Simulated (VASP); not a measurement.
Here is a VASP 6.6.1 calculation.

The input INCAR:

```
SYSTEM = Si3B5
ALGO = Normal ; EDIFF = 1E-7
EDIFFG = -0.025 ; ENCUT = 600
GGA = PE ; IBRION = 2
ISIF = 3 ; ISMEAR = 0
LASPH = .TRUE. ; LCHARG = .FALSE.
LREAL = .FALSE. ; LWAVE = .FALSE.
NELM = 60 ; NSW = 80
PREC = Accurate ; SIGMA = 0.2
```

File KPOINTS:

```
k-points
0
G
  6 6 6
  0 0 0
```

The input POSCAR:

```
Si3B5
1.0
    4.5506259187      0.0219399856     -0.0154856032
    0.0219399856      4.5319921976     -0.0263277800
   -0.0154856032     -0.0263277800      4.4935898005
Si B
3 5
Direct
    0.5008879278      0.4976173759      1.0207943767
    0.4840908930      1.0007095106      0.4752416672
    1.0035032514      0.5089802976      0.5106528359
    0.0069775689     -0.0058886056     -0.0104617564
    0.2127246606      0.7857711106      0.7827249860
    0.7910043001      0.2267181797      0.7701250826
    0.7755224406      0.7733453705      0.2173562920
    0.2252889577      0.2127467606      0.2335665159
```

Potentials or basis: VASP PAW PBE potentials, release 64 (Si, B).

The run is started by

```console
$ cat potpaw_PBE.64/Si/POTCAR potpaw_PBE.64/B/POTCAR > POTCAR
$ mpirun -np 1 vasp_std > vasp.out
```

Question: Estimate the band gap on the k mesh.

Answer: Zero (an odd number of electrons rules out a gap without spin polarisation).

The path:
| step | energy change (eV) | largest force (eV/Å) | pressure (GPa) | volume (Å³) |
| --- | --- | --- | --- | --- |
| 1 | 0.0000 | 2.4753 | 1.85 | 92.67 |
| 2 | -0.3256 | 0.6590 | -2.32 | 94.46 |
| 3 | -0.3482 | 0.5626 | -1.85 | 94.03 |
| 4 | -0.3904 | 0.2852 | 0.39 | 92.41 |
| 5 | -0.3904 | 0.2766 | 0.47 | 92.36 |
| 6 | -0.4021 | 0.1608 | 0.24 | 92.50 |
| 7 | -0.4064 | 0.1627 | 0.02 | 92.64 |
| 8 | -0.4094 | 0.0595 | -0.09 | 92.71 |
| 9 | -0.4095 | 0.0615 | -0.11 | 92.72 |
| 10 | -0.4102 | 0.0497 | 0.06 | 92.61 |
| 11 | -0.4102 | 0.0498 | 0.08 | 92.60 |
| 12 | -0.4107 | 0.0271 | 0.03 | 92.63 |
| 13 | -0.4108 | 0.0240 | -0.02 | 92.66 |

Caveat: an odd number of electrons without spin polarisation forces a metal; a magnetic or distorted state may lie lower.

Timing: the PBE cell relaxation behind this (8 atoms in its input) took 9.7 min of wall time on one MPI rank of Intel Xeon 6975P-C (Granite Rapids). The host was shared with other jobs.
